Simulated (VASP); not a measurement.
# Al5P2 (P6/mmm) in VASP: further runs

The runs below take Al5P2 through single point, with PBE.

Program: VASP 6.6.1. These are calculated values, not measurements. Logs are shortened: lines on timing, memory, paths and dates and some standing lists are left out, and cuts for length are marked.

## 1. The cell of the first run

Symmetry: P6/mmm, No. 191, hexagonal system. Conventional cell: a = 4.722 Å, b = 4.722 Å, c = 6.670 Å, α = 90.00°, β = 90.00°, γ = 120.00°. Al (site symmetry 6/mmm) has 2 P at 2.28 Å within 3.0 Å. Within 3.8 Å of Al (site symmetry 3m) lie 8 Al at 2.73 to 3.62 Å and 6 P at 2.77 to 3.75 Å. Within 2.8 Å of P (site symmetry 6mm) lie 1 P at 2.11 Å and 7 Al at 2.28 to 2.77 Å.

The cell was generated, and may not be a known phase.

## 2. Single point, PBE

Input file INCAR:

```
SYSTEM = Al5P2
PREC = Accurate ; ENCUT = 500
EDIFF = 1E-6 ; ISMEAR = 0
SIGMA = 0.2 ; LREAL = .FALSE.
LASPH = .TRUE. ; NELM = 120
ALGO = Normal ; ISIF = 2
LWAVE = .FALSE. ; LCHARG = .FALSE.
GGA = PE ; NBANDS = 22
GGA_COMPAT = .FALSE.
```

Input file KPOINTS:

```
regular mesh
0
G
  4 4 3
  0 0 0
```

Input file POSCAR:

```
Al5P2
1.0
    4.7222078107      0.0000000027      0.0000000000
   -2.3611039076      4.0895519246      0.0000000000
    0.0000000000      0.0000000000      6.6701335475
Al P
5 2
Direct
    0.0000000000      0.0000000000      0.0000000000
    0.3333333333      0.6666666667      0.7285164493
    0.3333333333      0.6666666667      0.2714835507
    0.6666666667      0.3333333333      0.2714835507
    0.6666666667      0.3333333333      0.7285164493
    0.0000000000      0.0000000000      0.3418251912
    0.0000000000      0.0000000000      0.6581748088
```

Potentials or basis: VASP PAW PBE potentials, release 64 (Al, P).

Run with:

```bash
> cat potpaw_PBE.64/Al/POTCAR potpaw_PBE.64/P/POTCAR > POTCAR
> mpirun -np 1 vasp_std > vasp.out
```

OUTCAR:

```text
SYSTEM = Al5P2
   PREC = Accurate
   ENCUT = 500
   EDIFF = 1E-6
   ISMEAR = 0
   LREAL = .FALSE.
   LASPH = .TRUE.
   NELM = 120
   ISIF = 2
   GGA = PE

 ion  position               nearest neighbor table
   1  0.000  0.000  0.000-   6 2.28   7 2.28   4 3.27   5 3.27   2 3.27   3 3.27   2 3.27   3 3.27
                             4 3.27   5 3.27   4 3.27   5 3.27   2 3.27   3 3.27
   2  0.333  0.667  0.729-   5 2.73   5 2.73   5 2.73   7 2.77   7 2.77   7 2.77   3 3.05   1 3.27
                             1 3.27   1 3.27
   3  0.333  0.667  0.271-   4 2.73   4 2.73   4 2.73   6 2.77   6 2.77   6 2.77   2 3.05   1 3.27
                             1 3.27   1 3.27
   4  0.667  0.333  0.271-   3 2.73   3 2.73   3 2.73   6 2.77   6 2.77   6 2.77   5 3.05   1 3.27
                             1 3.27   1 3.27
   5  0.667  0.333  0.729-   2 2.73   2 2.73   2 2.73   7 2.77   7 2.77   7 2.77   4 3.05   1 3.27
                             1 3.27   1 3.27
   6  0.000  0.000  0.342-   7 2.11   1 2.28   4 2.77   3 2.77   3 2.77   4 2.77   4 2.77   3 2.77

   7  0.000  0.000  0.658-   6 2.11   1 2.28   5 2.77   2 2.77   2 2.77   5 2.77   5 2.77   2 2.77

  LATTYP: Found a hexagonal cell.
 ALAT       =     4.7222078107
 C/A-ratio  =     1.4125031796

  Lattice vectors:

 A1 = (   4.7222078107,   0.0000000027,   0.0000000000)
 A2 = (  -2.3611039076,   4.0895519246,   0.0000000000)
 A3 = (   0.0000000000,   0.0000000000,   6.6701335475)

Analysis of symmetry for initial positions (statically):
=====================================================================
 Subroutine PRICEL returns:
 Original cell was already a primitive cell.

 Routine SETGRP: Setting up the symmetry group for a
 hexagonal supercell.

 Subroutine GETGRP returns: Found 24 space group operations
 (whereof 24 operations were pure point group operations)
 out of a pool of 24 trial point group operations.

The static configuration has the point symmetry D_6h.

Analysis of symmetry for dynamics (positions and initial velocities):
=====================================================================
 Subroutine PRICEL returns:
 Original cell was already a primitive cell.

 Routine SETGRP: Setting up the symmetry group for a
 hexagonal supercell.

 Subroutine GETGRP returns: Found 24 space group operations
 (whereof 24 operations were pure point group operations)
 out of a pool of 24 trial point group operations.

The dynamic configuration has the point symmetry D_6h.

 Subroutine INISYM returns: Found 24 space group operations
 (whereof 24 operations are pure point group operations),
 and found     1 'primitive' translations

----------------------------------------------------------------------------------------

                                     Primitive cell

  volume of cell :     128.8117

  direct lattice vectors                    reciprocal lattice vectors
     4.722207811  0.000000003  0.000000000     0.211765352  0.122262783  0.000000000
    -2.361103908  4.089551925  0.000000000    -0.000000000  0.244525566  0.000000000
     0.000000000  0.000000000  6.670133547     0.000000000  0.000000000  0.149922036

  length of vectors
     4.722207811  4.722207811  6.670133547     0.244525566  0.244525566  0.149922036

  position of ions in fractional coordinates (direct lattice)
     0.000000000  0.000000000  0.000000000
     0.333333333  0.666666667  0.728516449
     0.333333333  0.666666667  0.271483551
     0.666666667  0.333333333  0.271483551
     0.666666667  0.333333333  0.728516449
     0.000000000  0.000000000  0.341825191
     0.000000000  0.000000000  0.658174809

  ion indices of the primitive-cell ions
   primitive index   ion index
                 1           1
                 2           2
                 3           3
                 4           4
                 5           5
                 6           6
                 7           7

----------------------------------------------------------------------------------------

 KPOINTS: regular mesh

Automatic generation of k-mesh.
 Grid dimensions read from file:
 generate k-points for:    4    4    3

 Generating k-lattice:

  Cartesian coordinates                     Fractional coordinates (reciprocal lattice)
     0.052941338  0.030565696  0.000000000     0.250000000  0.000000000  0.000000000
    -0.000000000  0.061131392  0.000000000    -0.000000000  0.250000000  0.000000000
     0.000000000  0.000000000  0.049974012     0.000000000  0.000000000  0.333333333

  Length of vectors
     0.061131392  0.061131392  0.049974012

  Shift w.r.t. Gamma in fractional coordinates (k-lattice)
     0.000000000  0.000000000  0.000000000

 Subroutine IBZKPT returns following result:
 ===========================================

 Found      8 irreducible k-points:

 Following reciprocal coordinates:
            Coordinates               Weight
  0.000000  0.000000  0.000000      1.000000
  0.250000  0.000000  0.000000      6.000000
  0.500000  0.000000  0.000000      3.000000
  0.250000  0.250000  0.000000      6.000000
  0.000000  0.000000  0.333333      2.000000
  0.250000  0.000000  0.333333     12.000000
  0.500000  0.000000  0.333333      6.000000
  0.250000  0.250000  0.333333     12.000000
   k-points           NKPTS =      8   k-points in BZ     NKDIM =      8   number of bands    NBANDS=     22
   number of dos      NEDOS =    301   number of ions     NIONS =      7
   total plane-waves  NPLWV =  64800
   dimension x,y,z NGX =    36 NGY =   36 NGZ =   50
   dimension x,y,z NGXF=    72 NGYF=   72 NGZF=  100
   ions per type =               5   2
   NGX,Y,Z   is equivalent  to a cutoff of  12.67, 12.67, 12.46 a.u.
   NGXF,Y,Z  is equivalent  to a cutoff of  25.35, 25.35, 24.92 a.u.
 SYSTEM =  Al5P2
   PREC   = accura    normal or accurate (medium, high low for compatibility)
   ISTART =      0    job   : 0-new  1-cont  2-samecut
   ICHARG =      2    charge: 1-file 2-atom 10-const
   ISPIN  =      1    spin polarized calculation?
   LNONCOLLINEAR =      F non collinear calculations
   LSORBIT =      F    spin-orbit coupling
   LASPH  =      T    aspherical Exc in radial PAW
   ENCUT  =  500.0 eV  36.75 Ry    6.06 a.u.   8.61  8.61 12.16*2*pi/ulx,y,z
   NELM   =    120;   NELMIN=  2; NELMDL= -5     # of ELM steps
   EDIFF  = 0.1E-05   stopping-criterion for ELM
   LREAL  =      F    real-space projection
   EDIFFG = 0.1E-04   stopping-criterion for IOM
   NSW    =      0    number of steps for IOM
   IBRION =     -1    ionic relax: 0-MD 1-quasi-New 2-CG
   NFREE  =      0    steps in history (QN), initial steepest desc. (CG)
   ISIF   =      2    stress and relaxation
   ISYM   =      2    0-nonsym 1-usesym 2-fastsym
   POTIM  = 0.5000    time-step for ionic-motion
   TEBEG  =    0.0;   TEEND  =   0.0 temperature during run
   PSTRESS=    0.0 pullay stress
   NELECT =      25.0000    total number of electrons
   NUPDOWN=      -1.0000    fix difference up-down
   EMIN   =  10.00;   EMAX   =-10.00  energy-range for DOS
   EFERMI =   0.00;   METHOD = LEGACY
   ISMEAR =     0;   SIGMA  =   0.20  broadening in eV -4-tet -1-fermi 0-gaus
   EFERMI_NEDOS =   21; number of points for ismear=-14 and -15
   IALGO  =     38    algorithm
   IMIX   =      4    mixing-type and parameters
     AMIX     =   0.40;   BMIX     =  1.00
     AMIX_MAG =   1.60;   BMIX_MAG =  1.00
  volume/ion in A,a.u.               =      18.40       124.18
  Fermi-wavevector in a.u.,A,eV,Ry     =   0.947843  1.791163 12.223559  0.898406
  Thomas-Fermi vector in A             =   2.075975
   LORBIT       =      0    0 simple, 1 ext, 2 COOP (PROOUT), +10 PAW based schemes
   GGA     = PE    functional components
   LHFCALC =     F    Hartree Fock is set to
   AEXX    =    0.0000 exact exchange contribution
   IVDW    =     0    specifies the selected vdW correction
   LEPSILON=     F    determine dielectric tensor
   LRPA    =     F    only Hartree local field effects (RPA)
 non-spin polarized calculation
 Gauss-broadening in eV      SIGMA  =   0.20
  energy-cutoff  :      500.00
  volume of cell :      128.81
 maximum number of plane-waves:      3307
 NGX is ok and might be reduce to    36

 number of electron      25.0000000 magnetization

 Free energy of the ion-electron system (eV)
  ---------------------------------------------------
  ext. energy  EPLUGINS =         0.00000000
  ---------------------------------------------------
  free energy    TOTEN  =       -26.79523986 eV

  energy without entropy =      -26.71458677  energy(sigma->0) =      -26.75491331

 E-fermi :   6.9378     XC(G=0):  -9.8657

 val. band max:        6.9369079594   @ k =   0.0000   0.0000   0.0000
 cond. band min:       7.1238828164   @ k =   0.2500   0.0000   0.3333
 fundamental gap:      0.1869748570
 Fermi energy:         6.9377752757

 k-point     1 :       0.0000    0.0000    0.0000
  band No.  band energies     occupation
      1      -7.0138      2.00000
      2      -4.1121      2.00000
      3      -1.4340      2.00000
      4       1.8270      2.00000
      5       2.1171      2.00000
      6       2.1171      2.00000
[... 14 lines left out ...]
     21       9.6785      0.00000
     22      10.8163      0.00000

 k-point     2 :       0.2500    0.0000    0.0000
  band No.  band energies     occupation
      1      -6.7982      2.00000
      2      -3.8323      2.00000
      3      -1.3172      2.00000
      4      -0.1173      2.00000
      5       1.5839      2.00000
      6       1.7834      2.00000
[... 14 lines left out ...]
     21      12.0334      0.00000
     22      12.3752      0.00000
[... 123 lines left out ...]
     21      11.0510      0.00000
     22      11.4503      0.00000

 k-point     8 :       0.2500    0.2500    0.3333
  band No.  band energies     occupation
      1      -6.4696      2.00000
      2      -3.8972      2.00000
      3      -0.9985      2.00000
      4       0.1063      2.00000
      5       0.3724      2.00000
      6       0.5283      2.00000
[... 14 lines left out ...]
     21      11.3960      0.00000
     22      12.0533      0.00000

------------------------ aborting loop because EDIFF is reached ----------------------------------------

  FORCE on cell =-STRESS in cart. coord.  units (eV):
  Direction    XX          YY          ZZ          XY          YZ          ZX
  --------------------------------------------------------------------------------------
  -------------------------------------------------------------------------------------
  Total       -0.0512223     -0.0512223      0.3180092     -0.0000000      0.0000000     -0.0000000
  in kB       -0.6371101     -0.6371101      3.9554410     -0.0000000      0.0000000     -0.0000000
  external PRESSURE =       0.8937403 kB  Pullay stress =       0.0000000 kB

 VOLUME and BASIS-vectors are now :
 -----------------------------------------------------------------------------
  energy-cutoff  :      500.00
  volume of cell :      128.81
      direct lattice vectors                 reciprocal lattice vectors
     4.722207811  0.000000003  0.000000000     0.211765352  0.122262783  0.000000000
    -2.361103908  4.089551925  0.000000000    -0.000000000  0.244525566  0.000000000
     0.000000000  0.000000000  6.670133547     0.000000000  0.000000000  0.149922036

 POSITION                                       TOTAL-FORCE (eV/Angst)
 -----------------------------------------------------------------------------------
      0.00000      0.00000      0.00000        -0.000000     -0.000000      0.000000
     -0.00000      2.72637      4.85930        -0.000000     -0.000000     -0.031332
     -0.00000      2.72637      1.81083         0.000000     -0.000000      0.031332
      2.36110      1.36318      1.81083         0.000000      0.000000      0.031332
      2.36110      1.36318      4.85930         0.000000     -0.000000     -0.031332
      0.00000      0.00000      2.28002        -0.000000      0.000000      0.032694
      0.00000      0.00000      4.39011         0.000000     -0.000000     -0.032694
 -----------------------------------------------------------------------------------
    total drift:                                0.000000      0.000000     -0.000000

  FREE ENERGIE OF THE ION-ELECTRON SYSTEM (eV)
  ---------------------------------------------------
  free  energy   TOTEN  =       -26.7952398585 eV

  energy  without entropy=      -26.7145867680  energy(sigma->0) =      -26.75491331
```

Wall time 23 s (1 thread of Intel Xeon (Emerald Rapids), shared host); peak memory 0.23 GiB.

Results:

- Free energy: -26.7952 eV
- Pressure: 0.1 GPa
- Largest force: 0.033 eV/Å
- Band gap on the k mesh: zero (an odd number of electrons rules out a gap without spin polarisation)

Forces on the atoms (eV/Å):
```
Al   0.000  0.000  0.000
Al   0.000  0.000 -0.031
Al   0.000  0.000  0.031
Al   0.000  0.000  0.031
Al   0.000  0.000 -0.031
P    0.000  0.000  0.033
P    0.000  0.000 -0.033
```

Levels at points of the mesh, in eV from the Fermi level:
```
           k point  band 11  band 12  band 13  band 14  band 15  band 16
(0.00, 0.00, 0.00)    -1.75    -1.75    -0.60    -0.06     0.00     0.00
(0.50, 0.00, 0.00)    -0.85    -0.18     0.58     1.12     1.36     2.71
```

Caveat: the k points lie up to 0.38 Å⁻¹ apart, too coarse for converged energies and pressures of a metal.

## 3. Single point, PBE

This run uses another cell than the first one, of 19.42 Å³/atom.

Input file INCAR:

```
SYSTEM = Al5P2
PREC = Accurate ; ENCUT = 500
EDIFF = 1E-6 ; ISMEAR = 0
SIGMA = 0.2 ; LREAL = .False.
LASPH = .True. ; NELM = 120
ALGO = Normal ; ISIF = 2
LWAVE = .False. ; LCHARG = .False.
GGA = PE ; NBANDS = 22
GGA_COMPAT = .False.
```

Input file KPOINTS:

```
Automatic mesh
0
Gamma
  5 5 2
  0 0 0
```

Input file POSCAR:

```
Al5P2
1.0
    4.5389725163      0.0000000000      0.0000000000
   -2.2694862582      3.9308655062      0.0000000000
    0.0000000000      0.0000000000      7.6188894763
Al P
5 2
Direct
    0.3333333333      0.6666666667      0.5000000000
    0.6666666667      0.3333333333      0.5000000000
    0.3333333333      0.6666666667      0.0000000000
    0.6666666667      0.3333333333      0.0000000000
    0.0000000000      0.0000000000      0.0000000000
    0.0000000000      0.0000000000      0.6651577514
    0.0000000000      0.0000000000      0.3348422486
```

Potentials or basis: VASP PAW PBE potentials, release 64 (Al, P).

Run with:

```bash
> cat potpaw_PBE.64/Al/POTCAR potpaw_PBE.64/P/POTCAR > POTCAR
> mpirun -np 1 vasp_std > vasp.out
```

It took 33 s on 1 thread of Intel Xeon 8481C, shared host; peak memory 0.25 GiB.

It converged, with:

| Quantity | Value |
| --- | --- |
| Free energy | -26.8320 eV |
| Pressure | -0.1 GPa |
| Largest force | 0.038 eV/Å |
| Band gap on the k mesh | zero (an odd number of electrons rules out a gap without spin polarisation) |

Forces on the atoms (eV/Å):
```
Al   0.000  0.000  0.000
Al   0.000  0.000  0.000
Al   0.000  0.000  0.000
Al   0.000  0.000  0.000
Al   0.000  0.000  0.000
P    0.000  0.000 -0.038
P    0.000  0.000  0.038
```

Stress tensor (GPa, compression positive):
```
 0.05  0.00  0.00
 0.00  0.05  0.00
 0.00  0.00 -0.43
```

Levels at points of the mesh, in eV from the Fermi level:
```
           k point  band 10  band 11  band 12  band 13  band 14  band 15  band 16  band 17
(0.00, 0.00, 0.00)    -0.97    -0.57    -0.57    -0.31    -0.31     0.02     0.02     0.11
(0.00, 0.00, 0.50)    -0.81    -0.81    -0.80    -0.25    -0.25     0.98     0.98     1.39
```

Caveat: the k points lie up to 0.41 Å⁻¹ apart, too coarse for converged energies and pressures of a metal.

The gap in the log of VASP goes by the Fermi energy; the results here count the filled bands.